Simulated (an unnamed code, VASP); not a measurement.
## One calculation of Mg2C3, two programs

```xyz
5
Lattice="2.4155 -2.3500 0.0000 2.4155 2.3500 0.0000 -1.2271 0.0000 4.8333" Properties=species:S:1:pos:R:3 pbc="T T T"
Mg    3.6601    0.0000    0.9720
Mg   -0.0561    0.0000    3.8613
C     1.1231    0.0000    1.2639
C     2.4808    0.0000    3.5694
C     1.8020    0.0000    2.4166
```

Alike in both runs: task relaxation of cell and atoms; functional r2SCAN; k mesh 6 × 6 × 4; occupations gaussian, width 0.1 eV; no spin polarisation.

|  | VASP | unnamed code |
| --- | --- | --- |
| version | VASP 6.6.1 | unnamed code |
| potentials or method | VASP PAW PBE potentials, release 64 (Mg_sv, C) | scalar-relativistic, plane waves, PAW |
| plane-wave cutoff (eV) | 920 | 500 |
| valence electrons in the cell | 32 | 32 |

```csv
,VASP,unnamed code,unnamed code less VASP
"gap on the k mesh at the Fermi level, each at its own relaxed structure (eV)",2.04,1.97,-0.079
relaxed volume (Å³/atom),10.86,10.83,-0.034
relaxed length of the cell vector where the two differ most in proportion (Å),3.357,3.348,-0.0097
```

VASP's potentials were made for PBE, not for r2SCAN.

How long it took:

- unnamed code: 31 s of wall time on 1 thread of an Arm Neoverse V2, started by `dft run input.yaml --threads 1 --pin off --max-ram 2560MiB --backend cpu --events-out ev --progress --plain --runs-dir out`.

Each time is that of a single run on a host shared with other jobs, which can slow it. The unnamed code's time covers its whole relaxation, of 5 steps. The unnamed code was a development build.
